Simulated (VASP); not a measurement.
Input of a VASP 6.6.1 run:

INCAR

```
PREC = Accurate
ENCUT = 600
EDIFF = 1E-8
ISMEAR = 0
SIGMA = 0.01
LREAL = False
LASPH = True
NELM = 120
ALGO = Normal
ISIF = 2
LWAVE = False
LCHARG = False
GGA = PS
IBRION = 8
NSW = 1
GGA_COMPAT = False
```

The input KPOINTS:

```
Automatic mesh
0
Gamma
  8 8 8
```

The input POSCAR:

```
SrO
1.0
    0.0000000000      2.5611896556      2.5611896556
    2.5611896556      0.0000000000      2.5611896556
    2.5611896556      2.5611896556      0.0000000000
Sr O
1 1
Direct
    0.5000000000      0.5000000000      0.5000000000
    0.0000000000      0.0000000000      0.0000000000
```

Potentials or basis: VASP PAW PBE potentials, release 64 (Sr_sv, O).

The run is started by

```console
$ cat potpaw_PBE.64/Sr_sv/POTCAR potpaw_PBE.64/O/POTCAR > POTCAR
$ mpirun -np 1 vasp_std > vasp.out
```

Predict the highest phonon frequency at Γ, LO-TO splitting left out.

210 cm⁻¹.

Phonon frequencies in cm⁻¹ (negative: imaginary):
| q point | frequencies |
| --- | --- |
| (0.000, 0.000, 0.000) | 0 0 0 210 210 210 |

Time and hardware: the PBEsol phonon run behind this took 5.2 min of wall time on one MPI rank of Intel Xeon Platinum 8259CL (Skylake/Cascade Lake). The host was shared with other jobs, which can slow a run.
